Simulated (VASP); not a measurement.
Wanted: the native input for a VASP 6.6.1 run.

```yaml
Task: electric field gradients
Functional: PBEsol
Potentials_or_basis: VASP PAW PBE potentials, release 64 (K_sv)
Cutoff: 400 eV
k_mesh: 10 × 10 × 10
Occupations: fermi-dirac, width 0.08 eV
Spin: no spin polarisation
Dipole_correction: no
Further_INCAR_settings: ALGO = Normal; EDIFF = 1e-08; NBANDS = 10
```

The structure of K lies in POSCAR:

```
K
1.0
   -2.6703600000      2.6703600000      2.6180000000
    2.6703600000     -2.6703600000      2.6180000000
    2.6703600000      2.6703600000     -2.6180000000
K
1
Direct
    0.0000000000      0.0000000000      0.0000000000
```

This cell differs from its parent crystal: equal xx and yy strain of +2 %.

These files were run (other wordings do the same):

INCAR

```
SYSTEM = K
ALGO = Normal
EDIFF = 1E-8
ENCUT = 400
GGA = PS
GGA_COMPAT = .FALSE.
ISIF = 2
ISMEAR = -1
LASPH = .TRUE.
LCHARG = .FALSE.
LEFG = .TRUE.
LREAL = .FALSE.
LWAVE = .FALSE.
NBANDS = 10
NELM = 120
PREC = Accurate
SIGMA = 0.08
```

KPOINTS

```
k-points
0
G
  10 10 10
  0 0 0
```

Potentials or basis: VASP PAW PBE potentials, release 64 (K_sv).

The run is started by

```console
$ cat potpaw_PBE.64/K_sv/POTCAR > POTCAR
$ mpirun -np 1 vasp_std > vasp.out
```

Results of the run:

* Pressure: -0.2 GPa
* Band gap on the k mesh: zero (an odd number of electrons rules out a gap without spin polarisation)
* Largest electric field gradient by atom: K +0.07 V/Å²

Caveat: the cell differs from its parent crystal (equal xx and yy strain of +2 %); without QUAD_EFG the Cq values of the log hold for a quadrupole moment of 1 mb, not for the nuclei; the PAW data sets were made with another functional, which shifts forces and pressure a little.

It took 76 s on 1 thread of Intel(R) Xeon(R) Processor (Emerald Rapids), with other jobs on the host, peak memory 0.19 GiB.
